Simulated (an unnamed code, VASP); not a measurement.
# One calculation of Li4SiN, two programs

```
Li Si N
1.0
     0.00000    3.93493    3.93493
     3.93493    0.00000    3.93493
     3.93493    3.93493    0.00000
Li Si N
4 1 1
Direct
  0.87186 0.38441 0.87186
  0.87186 0.87186 0.87186
  0.38441 0.87186 0.87186
  0.87186 0.87186 0.38441
  0.25000 0.25000 0.25000
  0.00000 0.00000 0.00000
```

Alike in both runs: task single point; functional PBE; k mesh 4 × 4 × 4; occupations gaussian, width 0.1 eV; collinear spin.

|  | VASP | unnamed code |
| --- | --- | --- |
| version | VASP 6.6.1 | unnamed code |
| potentials or method | VASP PAW PBE potentials, release 64 (Li_sv, Si, N) | scalar-relativistic, plane waves, PAW |
| plane-wave cutoff (eV) | 520 | 420 |
| valence electrons in the cell | 21 | 21 |

The unnamed code gave:

```
gap on the k mesh at the Fermi level (eV) : none
rms of the force components (eV/Å)        : 0.009
net moment per atom (μB)                  : 0.00
```

Question: Which values does VASP return?

Answer: gap on the k mesh at the Fermi level (eV): none; rms of the force components (eV/Å): 0.022; net moment per atom (μB): 0.01.

Atom by atom the forces differ by 0.030 eV/Å (rms over components). A gap of «none» marks a metal or a gap that the smearing closes. The unnamed code's warnings: seeded moment not kept.

Noted on VASP's run: the cutoff is under 1.25 times that of the potentials, so the pressure is a little rough.

Run times:

|  | VASP | unnamed code |
| --- | --- | --- |
| wall time | not given | 5.4 s |
| run on | 1 core | 1 thread |
| processor | Intel Xeon Platinum 8259CL (Skylake/Cascade Lake) | Intel Xeon 6975P-C (Granite Rapids) |
| launch command | `mpirun -np 1 vasp_std > vasp.out` | `dft run input.yaml --threads 1 --pin off --max-ram 2560MiB --backend cpu --events-out ev --progress --plain --runs-dir out` |

Each time is that of a single run on a host shared with other jobs, which can slow it. A run may also have computed things that aren't shown. The unnamed code was a development build.
